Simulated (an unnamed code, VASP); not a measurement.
## Nb2SiO3 in VASP and in the unnamed code

```xyz
12
Lattice="0.6670 0.0002 -5.2718 0.0011 -5.3277 0.0003 -5.3677 0.0009 0.0022" Properties=species:S:1:pos:R:3 pbc="T T T"
Nb   -3.3763   -4.9038   -1.5123
Nb   -1.2732   -1.5473   -1.0257
Nb   -3.0444   -0.4218   -4.1485
Nb   -0.9389   -3.7806   -3.6622
Si   -3.5583   -2.4028   -2.3752
Si   -3.2239   -2.9230   -5.0114
O    -4.9401   -0.5186   -0.6656
O    -0.0067   -2.4361   -2.4511
O    -4.6056   -4.8071   -3.3011
O     0.3274   -2.8911   -5.0871
O    -1.6127   -0.0297   -2.5059
O    -1.2779   -5.2977   -5.1416
```

Change from the starting cell: cell x1, atoms moved at random (sigma 0.1 Å) and cell strained at random (1.5 %), then relaxed without symmetry.

Alike in both runs: functional PBE; k mesh 4 × 4 × 4; occupations gaussian, width 0.2 eV; no spin polarisation.

The unnamed code relaxed the structure, and its values are those at the end. VASP's run is a single point on that final structure, the one shown.

|  | VASP | unnamed code |
| --- | --- | --- |
| version | VASP 6.6.1 | unnamed code |
| potentials or method | VASP PAW PBE potentials, release 64 (Nb_sv, Si, O) | scalar-relativistic, plane waves, PAW |
| plane-wave cutoff (eV) | 520 | 420 |
| valence electrons in the cell | 96 | 96 |

```tsv
	VASP	unnamed code	unnamed code less VASP
gap on the k mesh at the Fermi level (eV)	none	none	-
pressure (GPa)	-0.3	0.0	+0.27
rms of the force components (eV/Å)	0.012	0.003	-0.0095
```

A gap of «none» marks a metal or a gap that the smearing closes.

Cost of the runs:

|  | VASP | unnamed code |
| --- | --- | --- |
| wall time | not given | 205 s |
| run on | 1 core | 1 thread |
| processor | Intel Xeon 6975P-C (Granite Rapids) | AMD EPYC 9R45 (Zen 5) |
| launch command | `mpirun -np 1 vasp_std > vasp.out` | `dft run input.yaml --threads 1 --pin off --max-ram 2560MiB --backend cpu --events-out ev --progress --plain --runs-dir out` |

Each time is that of a single run on a host shared with other jobs, which can slow it. The unnamed code's time covers its whole relaxation, of 15 steps. The unnamed code was a development build. These times show the scale of the cost.
